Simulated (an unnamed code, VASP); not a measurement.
**NiO: VASP beside the unnamed code**

The input POSCAR:

```
NiO
1.0
    4.1570200900      2.0785100400      2.0785100400
    2.0785100400      4.1570200900      2.0785100400
    2.0785100400      2.0785100400      4.1570200900
Ni O
2 2
Direct
    0.0000000000      0.0000000000      0.0000000000
    0.5000000000      0.5000000000      0.5000000000
    0.2500000000      0.2500000000      0.2500000000
    0.7500000000      0.7500000000      0.7500000000
```

Contents of INCAR.step1:

```
SYSTEM = NiO
PREC = Accurate ; ENCUT = 660
ISMEAR = -1 ; SIGMA = 0.1
LREAL = .False. ; LASPH = .True.
NELM = 200 ; ISPIN = 2
MAGMOM = 2 2 0 0 ; LMAXMIX = 4
NBANDS = 28 ; GGA = PE
ALGO = Normal ; EDIFF = 1E-5
LWAVE = .True. ; LCHARG = .False.
GGA_COMPAT = .False.
```

File INCAR.step2:

```
SYSTEM = NiO
PREC = Accurate ; ENCUT = 660
EDIFF = 1E-6 ; ISMEAR = -1
SIGMA = 0.1 ; LREAL = .False.
LASPH = .True. ; NELM = 200
ALGO = Normal ; ISIF = 2
LWAVE = .False. ; LCHARG = .True.
ISPIN = 2 ; MAGMOM = 2 2 0 0
LORBIT = 11 ; LMAXMIX = 4
METAGGA = R2SCAN ; LMIXTAU = .True.
LELF = .True. ; LVHAR = .True.
NBANDS = 28 ; ISTART = 1
GGA_COMPAT = .False.
```

Contents of KPOINTS:

```
regular mesh
0
Gamma
  7 7 7
  0 0 0
```

Input for the unnamed code:

```yaml
crystal:
  lattice:
    - [4.15702009, 2.07851004, 2.07851004]
    - [2.07851004, 4.15702009, 2.07851004]
    - [2.07851004, 2.07851004, 4.15702009]
  atoms:
    - { symbol: Ni, position: [0.0, 0.0, 0.0], spin: 2.0 }
    - { symbol: Ni, position: [0.5, 0.5, 0.5], spin: 2.0 }
    - { symbol: O, position: [0.25, 0.25, 0.25] }
    - { symbol: O, position: [0.75, 0.75, 0.75] }
kpoints:
  mp_grid: { grid: [7, 7, 7], shift: [0, 0, 0] }
magnetization:
  spin_polarized: true
scf:
  occupations: { method: fermi_dirac }
  lower_state_search: "off"
  max_iter: 200
hamiltonian:
  pseudopotentials: { kind: paw }
  xc: r2scan
basis:
  ecutwfc: 500
  fft_grid_basis: typed
output:
  forces: true
  stress: true
  eigenvalues: true
  bader: true
  populations: true
  elf: true
  write_potential: true
  volumetric_format: npy
  dos:
    e_range: [-12, 8]
    de: 0.05
    projected: { site_lists: { Ni: [Ni], O: [O] } }
checkpoint:
  read: saved_state
```

Alike in both runs: task single point; functional r2SCAN; k mesh 7 × 7 × 7; collinear spin.

|  | VASP | unnamed code |
| --- | --- | --- |
| version | VASP 6.6.1 | unnamed code |
| potentials or method | VASP PAW PBE potentials, release 64 (Ni, O) | PAW plane waves |
| plane-wave cutoff (eV) | 660 | 500 |
| occupations | fermi-dirac, width 0.1 eV | fermi-dirac |
| valence electrons in the cell | 32 | 48 |

|  | VASP | unnamed code | unnamed code less VASP |
| --- | --- | --- | --- |
| pressure (GPa) | 4.8 | 5.1 | +0.34 |
| net moment per atom (μB) | 1.00 | 1.00 | 0.000 |
| size of the moment on the site where the two differ most (μB) | 1.69 | 1.66 | -0.025 |

VASP's potentials were made for PBE, not for r2SCAN. Site moments also hang on the region over which each program counts them. VASP's potentials hold 32 valence electrons a cell and the unnamed code's 48, so a difference there can come from the potentials and not from the codes. The unnamed code's warnings: stability check not made.
